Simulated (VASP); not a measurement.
# Be (Pm-3m) in VASP: a series of runs

Runs on Be. Level: PBEsol. Tasks: single point.

Everything below comes from runs of VASP 6.6.1. Logs are shortened: lines on timing, memory, paths and dates and some standing lists are left out, and cuts for length are marked.

## Step 1: The cell of the first run

It takes space group Pm-3m (No. 221, cubic). The conventional cell has a = 2.166 Å, b = 2.166 Å, c = 2.166 Å, α = 90.00°, β = 90.00°, γ = 90.00°. Be (site symmetry m-3m) has 6 Be at 2.17 Å within 2.9 Å.

This isn't the form of Be at room conditions, which is hcp.

## Step 2: Single point, PBEsol

INCAR reads:

```
SYSTEM = Be
PREC = Accurate ; ENCUT = 600
EDIFF = 1E-6 ; ISMEAR = -1
SIGMA = 0.05 ; LREAL = .False.
LASPH = .True. ; NELM = 120
ALGO = Normal ; ISIF = 2
LWAVE = .False. ; LCHARG = .False.
GGA = PS ; NBANDS = 7
GGA_COMPAT = .False.
```

KPOINTS reads:

```
Automatic mesh
0
Gamma
  21 21 21
  0 0 0
```

POSCAR reads:

```
Be
1.0
    2.1662505468      0.0000000000      0.0000000000
    0.0000000000      2.1662505468      0.0000000000
    0.0000000000      0.0000000000      2.1662505468
Be
1
Direct
    0.0000000000      0.0000000000      0.0000000000
```

Potentials or basis: VASP PAW PBE potentials, release 64 (Be).

Run with:

```console
> cat potpaw_PBE.64/Be/POTCAR > POTCAR
> mpirun -np 1 vasp_std > vasp.out
```

OUTCAR:

```text
SYSTEM = Be
   PREC = Accurate
   ENCUT = 600
   EDIFF = 1E-6
   ISMEAR = -1
   LREAL = .False.
   LASPH = .True.
   NELM = 120
   ISIF = 2
   GGA = PS

 ion  position               nearest neighbor table
   1  0.000  0.000  0.000-

  LATTYP: Found a simple cubic cell.
 ALAT       =     2.1662505468

  Lattice vectors:

 A1 = (   2.1662505468,   0.0000000000,   0.0000000000)
 A2 = (   0.0000000000,   2.1662505468,   0.0000000000)
 A3 = (   0.0000000000,   0.0000000000,   2.1662505468)

Analysis of symmetry for initial positions (statically):
=====================================================================
 Subroutine PRICEL returns:
 Original cell was already a primitive cell.

 Routine SETGRP: Setting up the symmetry group for a
 simple cubic supercell.

 Subroutine GETGRP returns: Found 48 space group operations
 (whereof 48 operations were pure point group operations)
 out of a pool of 48 trial point group operations.

The static configuration has the point symmetry O_h .

Analysis of symmetry for dynamics (positions and initial velocities):
=====================================================================
 Subroutine PRICEL returns:
 Original cell was already a primitive cell.

 Routine SETGRP: Setting up the symmetry group for a
 simple cubic supercell.

 Subroutine GETGRP returns: Found 48 space group operations
 (whereof 48 operations were pure point group operations)
 out of a pool of 48 trial point group operations.

The dynamic configuration has the point symmetry O_h .

 Subroutine INISYM returns: Found 48 space group operations
 (whereof 48 operations are pure point group operations),
 and found     1 'primitive' translations

----------------------------------------------------------------------------------------

                                     Primitive cell

  volume of cell :      10.1654

  direct lattice vectors                    reciprocal lattice vectors
     2.166250547  0.000000000  0.000000000     0.461627119  0.000000000  0.000000000
     0.000000000  2.166250547  0.000000000     0.000000000  0.461627119  0.000000000
     0.000000000  0.000000000  2.166250547     0.000000000  0.000000000  0.461627119

  length of vectors
     2.166250547  2.166250547  2.166250547     0.461627119  0.461627119  0.461627119

  position of ions in fractional coordinates (direct lattice)
     0.000000000  0.000000000  0.000000000

  ion indices of the primitive-cell ions
   primitive index   ion index
                 1           1

----------------------------------------------------------------------------------------

 KPOINTS: Automatic mesh

Automatic generation of k-mesh.
 Grid dimensions read from file:
 generate k-points for:   21   21   21

 Generating k-lattice:

  Cartesian coordinates                     Fractional coordinates (reciprocal lattice)
     0.021982244  0.000000000  0.000000000     0.047619048  0.000000000  0.000000000
     0.000000000  0.021982244  0.000000000     0.000000000  0.047619048  0.000000000
     0.000000000  0.000000000  0.021982244     0.000000000  0.000000000  0.047619048

  Length of vectors
     0.021982244  0.021982244  0.021982244

  Shift w.r.t. Gamma in fractional coordinates (k-lattice)
     0.000000000  0.000000000  0.000000000

 Subroutine IBZKPT returns following result:
 ===========================================

 Found    286 irreducible k-points:

 Following reciprocal coordinates:
            Coordinates               Weight
  0.000000  0.000000  0.000000      1.000000
  0.047619  0.000000  0.000000      6.000000
  0.095238  0.000000  0.000000      6.000000
  0.142857  0.000000  0.000000      6.000000
  0.190476  0.000000  0.000000      6.000000
  0.238095  0.000000  0.000000      6.000000
[... 16 lines left out ...]
  0.142857  0.095238  0.000000     24.000000
  0.190476  0.095238  0.000000     24.000000
 [... further k-points ...]
   k-points           NKPTS =    286   k-points in BZ     NKDIM =    286   number of bands    NBANDS=      7
   number of dos      NEDOS =    301   number of ions     NIONS =      1
   total plane-waves  NPLWV =   5832
   dimension x,y,z NGX =    18 NGY =   18 NGZ =   18
   dimension x,y,z NGXF=    36 NGYF=   36 NGZF=   36
   ions per type =               1
   NGX,Y,Z   is equivalent  to a cutoff of  13.81, 13.81, 13.81 a.u.
   NGXF,Y,Z  is equivalent  to a cutoff of  27.63, 27.63, 27.63 a.u.
 SYSTEM =  Be
   PREC   = accura    normal or accurate (medium, high low for compatibility)
   ISTART =      0    job   : 0-new  1-cont  2-samecut
   ICHARG =      2    charge: 1-file 2-atom 10-const
   ISPIN  =      1    spin polarized calculation?
   LNONCOLLINEAR =      F non collinear calculations
   LSORBIT =      F    spin-orbit coupling
   LASPH  =      T    aspherical Exc in radial PAW
   ENCUT  =  600.0 eV  44.10 Ry    6.64 a.u.   4.33  4.33  4.33*2*pi/ulx,y,z
   NELM   =    120;   NELMIN=  2; NELMDL= -5     # of ELM steps
   EDIFF  = 0.1E-05   stopping-criterion for ELM
   LREAL  =      F    real-space projection
   EDIFFG = 0.1E-04   stopping-criterion for IOM
   NSW    =      0    number of steps for IOM
   IBRION =     -1    ionic relax: 0-MD 1-quasi-New 2-CG
   NFREE  =      0    steps in history (QN), initial steepest desc. (CG)
   ISIF   =      2    stress and relaxation
   ISYM   =      2    0-nonsym 1-usesym 2-fastsym
   POTIM  = 0.5000    time-step for ionic-motion
   TEBEG  =    0.0;   TEEND  =   0.0 temperature during run
   PSTRESS=    0.0 pullay stress
   NELECT =       2.0000    total number of electrons
   NUPDOWN=      -1.0000    fix difference up-down
   EMIN   =  10.00;   EMAX   =-10.00  energy-range for DOS
   EFERMI =   0.00;   METHOD = LEGACY
   ISMEAR =    -1;   SIGMA  =   0.05  broadening in eV -4-tet -1-fermi 0-gaus
   EFERMI_NEDOS =   21; number of points for ismear=-14 and -15
   IALGO  =     38    algorithm
   IMIX   =      4    mixing-type and parameters
     AMIX     =   0.40;   BMIX     =  1.00
     AMIX_MAG =   1.60;   BMIX_MAG =  1.00
  volume/ion in A,a.u.               =      10.17        68.60
  Fermi-wavevector in a.u.,A,eV,Ry     =   0.952159  1.799320 12.335134  0.906607
  Thomas-Fermi vector in A             =   2.080696
   LORBIT       =      0    0 simple, 1 ext, 2 COOP (PROOUT), +10 PAW based schemes
   GGA     = PS    functional components
   LHFCALC =     F    Hartree Fock is set to
   AEXX    =    0.0000 exact exchange contribution
   IVDW    =     0    specifies the selected vdW correction
   LEPSILON=     F    determine dielectric tensor
   LRPA    =     F    only Hartree local field effects (RPA)
 non-spin polarized calculation
  energy-cutoff  :      600.00
  volume of cell :       10.17
 maximum number of plane-waves:       350
 NGX is ok and might be reduce to    18

 number of electron       2.0000000 magnetization

 Free energy of the ion-electron system (eV)
  ---------------------------------------------------
  ext. energy  EPLUGINS =         0.00000000
  ---------------------------------------------------
  free energy    TOTEN  =        -2.97992825 eV

  energy without entropy =       -2.97690726  energy(sigma->0) =       -2.97841776

 E-fermi :   4.8432     XC(G=0):  -9.7976

 val. band max:        4.8393366375   @ k =   0.4286   0.1429   0.1429
 cond. band min:       4.8519913594   @ k =   0.4762   0.3333   0.0000
 fundamental gap:      0.0126547219
 Fermi energy:         4.8431834358

 k-point     1 :       0.0000    0.0000    0.0000
  band No.  band energies     occupation
      1      -4.8839      2.00000
      2      18.4834      0.00000
      3      18.4834      0.00000
      4      18.4834      0.00000
      5      24.1596      0.00000
      6      24.1596      0.00000
      7      32.9649      0.00000

 k-point     2 :       0.0476    0.0000    0.0000
  band No.  band energies     occupation
      1      -4.8276      2.00000
      2      17.6325      0.00000
      3      18.5401      0.00000
      4      18.5401      0.00000
      5      24.2291      0.00000
      6      25.0886      0.00000
      7      32.9195      0.00000

 k-point     3 :       0.0952    0.0000    0.0000
  band No.  band energies     occupation
      1      -4.6587      2.00000
      2      15.8898      0.00000
      3      18.7087      0.00000
      4      18.7087      0.00000
      5      24.4372      0.00000
      6      27.0378      0.00000
      7      32.8112      0.00000

 k-point     4 :       0.1429    0.0000    0.0000
  band No.  band energies     occupation
      1      -4.3778      2.00000
      2      13.9561      0.00000
      3      18.9851      0.00000
      4      18.9851      0.00000
      5      24.7829      0.00000
      6      29.1603      0.00000
      7      32.7820      0.00000

 k-point     5 :       0.1905    0.0000    0.0000
  band No.  band energies     occupation
      1      -3.9862      2.00000
      2      12.0340      0.00000
      3      19.3614      0.00000
      4      19.3614      0.00000
      5      25.2639      0.00000
      6      30.6277      0.00000
      7      33.4415      0.00000

 k-point     6 :       0.2381    0.0000    0.0000
  band No.  band energies     occupation
      1      -3.4859      2.00000
      2      10.1883      0.00000
      3      19.8245      0.00000
      4      19.8245      0.00000
      5      25.8762      0.00000
      6      30.8443      0.00000
      7      35.2736      0.00000

 k-point     7 :       0.2857    0.0000    0.0000
  band No.  band energies     occupation
      1      -2.8809      2.00000
      2       8.4477      0.00000
      3      20.3532      0.00000
      4      20.3532      0.00000
      5      26.6121      0.00000
      6      30.6060      0.00000
      7      37.3567      0.00000
[... 121 lines left out ...]
 k-point    20 :       0.4286    0.0476    0.0000
  band No.  band energies     occupation
      1      -0.5364      2.00000
      2       4.1412      2.00000
      3      21.3855      0.00000
      4      21.9477      0.00000
      5      28.9586      0.00000
      6      29.8257      0.00000
      7      33.4973      0.00000

 k-point    21 :       0.4762    0.0476    0.0000
  band No.  band energies     occupation
      1       0.1006      2.00000
      2       3.2747      2.00000
      3      21.6762      0.00000
      4      22.2029      0.00000
      5      28.7096      0.00000
      6      30.4955      0.00000
      7      32.8531      0.00000

 k-point    22 :       0.0952    0.0952    0.0000
  band No.  band energies     occupation
      1      -4.4327      2.00000
      2      15.3260      0.00000
      3      17.0912      0.00000
      4      18.9331      0.00000
      5      26.1410      0.00000
      6      28.3290      0.00000
      7      32.5016      0.00000

 k-point    23 :       0.1429    0.0952    0.0000
  band No.  band energies     occupation
      1      -4.1509      2.00000
      2      13.8483      0.00000
      3      16.9878      0.00000
      4      19.2083      0.00000
      5      26.7738      0.00000
      6      30.1085      0.00000
      7      32.2656      0.00000

 k-point    24 :       0.1905    0.0952    0.0000
  band No.  band energies     occupation
      1      -3.7579      2.00000
      2      12.0653      0.00000
      3      17.2879      0.00000
      4      19.5830      0.00000
      5      27.3140      0.00000
      6      30.8999      0.00000
      7      33.1704      0.00000

 [... further k-points ...]

------------------------ aborting loop because EDIFF is reached ----------------------------------------

  FORCE on cell =-STRESS in cart. coord.  units (eV):
  Direction    XX          YY          ZZ          XY          YZ          ZX
  --------------------------------------------------------------------------------------
  -------------------------------------------------------------------------------------
  Total        0.0144945      0.0144945      0.0144945     -0.0000000     -0.0000000      0.0000000
  in kB        2.2844893      2.2844893      2.2844893     -0.0000000     -0.0000000      0.0000000
  external PRESSURE =       2.2844893 kB  Pullay stress =       0.0000000 kB

 VOLUME and BASIS-vectors are now :
 -----------------------------------------------------------------------------
  energy-cutoff  :      600.00
  volume of cell :       10.17
      direct lattice vectors                 reciprocal lattice vectors
     2.166250547  0.000000000  0.000000000     0.461627119  0.000000000  0.000000000
     0.000000000  2.166250547  0.000000000     0.000000000  0.461627119  0.000000000
     0.000000000  0.000000000  2.166250547     0.000000000  0.000000000  0.461627119

 POSITION                                       TOTAL-FORCE (eV/Angst)
 -----------------------------------------------------------------------------------
      0.00000      0.00000      0.00000         0.000000      0.000000      0.000000
 -----------------------------------------------------------------------------------
    total drift:                                0.000000     -0.000000     -0.000000

  FREE ENERGIE OF THE ION-ELECTRON SYSTEM (eV)
  ---------------------------------------------------
  free  energy   TOTEN  =        -2.9799282507 eV

  energy  without entropy=       -2.9769072648  energy(sigma->0) =       -2.97841776
```

It took 6.6 s on 1 thread of Intel Xeon 8481C, shared host; peak memory 0.13 GiB.

What came out:

* Free energy: -2.9799 eV
* Pressure: 0.2 GPa
* Band gap on the k mesh: zero (bands 1 and 2 overlap by 6.76 eV)

Caveat: the PAW data sets were made with another functional, which shifts forces and pressure a little.

## Step 3: Single point, PBEsol

This run uses another cell than the first one, of 10.01 Å³/atom.

INCAR reads:

```
SYSTEM = Be
  PREC = Accurate
  ENCUT = 600
  EDIFF = 1E-6
  ISMEAR = -1
  SIGMA = 0.05
  LREAL = .FALSE.
  LASPH = .TRUE.
  NELM = 120
  ALGO = Normal
  ISIF = 2
  LWAVE = .FALSE.
  LCHARG = .FALSE.
  GGA = PS
  NBANDS = 7
  GGA_COMPAT = .FALSE.
```

KPOINTS reads:

```
Automatic mesh
0
G
  21 21 21
  0 0 0
```

POSCAR reads:

```
Be
1.0
    2.1553646819      0.0000000000      0.0000000000
    0.0000000000      2.1553646819      0.0000000000
    0.0000000000      0.0000000000      2.1553646819
Be
1
Direct
    0.0000000000      0.0000000000      0.0000000000
```

Potentials or basis: VASP PAW PBE potentials, release 64 (Be).

Run with:

```console
> cat potpaw_PBE.64/Be/POTCAR > POTCAR
> mpirun -np 1 vasp_std > vasp.out
```

Run time: 7.9 s. Hardware: 1 thread of Intel Xeon 8481C, shared host; peak memory 0.13 GiB.

The run converged. Its results:

| Quantity | Value |
| --- | --- |
| Free energy | -2.9791 eV |
| Pressure | 1.4 GPa |
| Band gap on the k mesh | zero (bands 1 and 2 overlap by 6.80 eV) |

Levels at points of the mesh, in eV from the Fermi level:
```
           k point  band 1  band 2  band 3  band 4
(0.00, 0.00, 0.00)   -9.82   13.78   13.78   13.78
```

Caveat: the PAW data sets were made with another functional, which shifts forces and pressure a little.

## Step 4: Single point, PBEsol

INCAR reads:

```
  ALGO = Normal
  EDIFF = 1E-6
  ENCUT = 600
  GGA = PS
  GGA_COMPAT = False
  ISIF = 2
  ISMEAR = -1
  LASPH = True
  LCHARG = False
  LREAL = False
  LWAVE = False
  NBANDS = 7
  NELM = 120
  PREC = Accurate
  SIGMA = 0.05
```

KPOINTS reads:

```
k-points
0
Gamma
  22 22 22
```

POSCAR reads:

```
Be
1.0
    2.1662505468      0.0000000000      0.0000000000
    0.0000000000      2.1662505468      0.0000000000
    0.0000000000      0.0000000000      2.1662505468
Be
1
Direct
    0.0000000000      0.0000000000      0.0000000000
```

Run with:

```console
> cat potpaw_PBE.64/Be/POTCAR > POTCAR
> mpirun -np 1 vasp_std > vasp.out
```

Wall time 12 s (1 thread of Intel Xeon 8481C, shared host); peak memory 0.13 GiB.

It converged, with:

```
Free energy            : -2.9783 eV
Pressure               : 0.2 GPa
Band gap on the k mesh : zero (bands 1 and 2 overlap by 7.16 eV)
```

Levels at points of the mesh, in eV from the Fermi level:
```csv
k point,band 1,band 2,band 3,band 4,band 5
"(0.00, 0.00, 0.00)",-9.74,13.63,13.63,13.63,19.31
"(0.50, 0.00, 0.00)",-4.71,-1.75,17.33,17.33,24.84
"(0.50, 0.50, 0.00)",0.67,0.67,6.64,7.27,20.39
"(0.50, 0.50, 0.50)",5.41,5.41,5.41,13.27,13.27
```

Caveat: the PAW data sets were made with another functional, which shifts forces and pressure a little.

## Step 5: Single point, PBEsol

This run uses another cell than the first one, of 10.32 Å³/atom.

INCAR reads:

```
PREC = Accurate ; ENCUT = 600
EDIFF = 1E-6 ; ISMEAR = -1
SIGMA = 0.05 ; LREAL = False
LASPH = True ; NELM = 120
ALGO = Normal ; ISIF = 2
LWAVE = False ; LCHARG = False
GGA = PS ; NBANDS = 7
GGA_COMPAT = False
```

KPOINTS reads:

```
regular mesh
0
Gamma
  21 21 21
```

POSCAR reads:

```
Be
1.0
    2.1770280901      0.0000000000      0.0000000000
    0.0000000000      2.1770280901      0.0000000000
    0.0000000000      0.0000000000      2.1770280901
Be
1
Direct
    0.0000000000      0.0000000000      0.0000000000
```

Run with:

```console
> cat potpaw_PBE.64/Be/POTCAR > POTCAR
> mpirun -np 1 vasp_std > vasp.out
```

It took 7.6 s on 1 thread of Intel Xeon 8481C, shared host; peak memory 0.13 GiB.

It converged, with:

```
Free energy            : -2.9796 eV
Pressure               : -0.9 GPa
Band gap on the k mesh : zero (bands 1 and 2 overlap by 6.73 eV)
```

Levels at points of the mesh, in eV from the Fermi level:
| k point | band 1 | band 2 | band 3 | band 4 | band 5 | band 6 |
| --- | --- | --- | --- | --- | --- | --- |
| (0.00, 0.00, 0.00) | -9.64 | 13.50 | 13.50 | 13.50 | 19.16 | 19.16 |

Caveat: the PAW data sets were made with another functional, which shifts forces and pressure a little.

## Step 6: Overview

| cell | k mesh | gap on the mesh (eV) | pressure (GPa) |
| --- | --- | --- | --- |
| a = 2.166 Å, 1 atom | 21 × 21 × 21 | none | 0.2 |
| a = 2.155 Å, 1 atom | 21 × 21 × 21 | none | 1.4 |
| a = 2.166 Å, 1 atom | 22 × 22 × 22 | none | 0.2 |
| a = 2.177 Å, 1 atom | 21 × 21 × 21 | none | -0.9 |

Alike in all rows: task single point; level PBEsol; potentials or basis VASP PAW PBE potentials, release 64 (Be); no spin polarisation; cutoff (eV) 600; smearing fermi-dirac 0.05 eV.

Caveats: the PAW data sets were made with another functional, which shifts forces and pressure a little.

Absolute energies hang on the potentials; compare differences alone.

The gap in the log of VASP goes by the Fermi energy; the results here count the filled bands.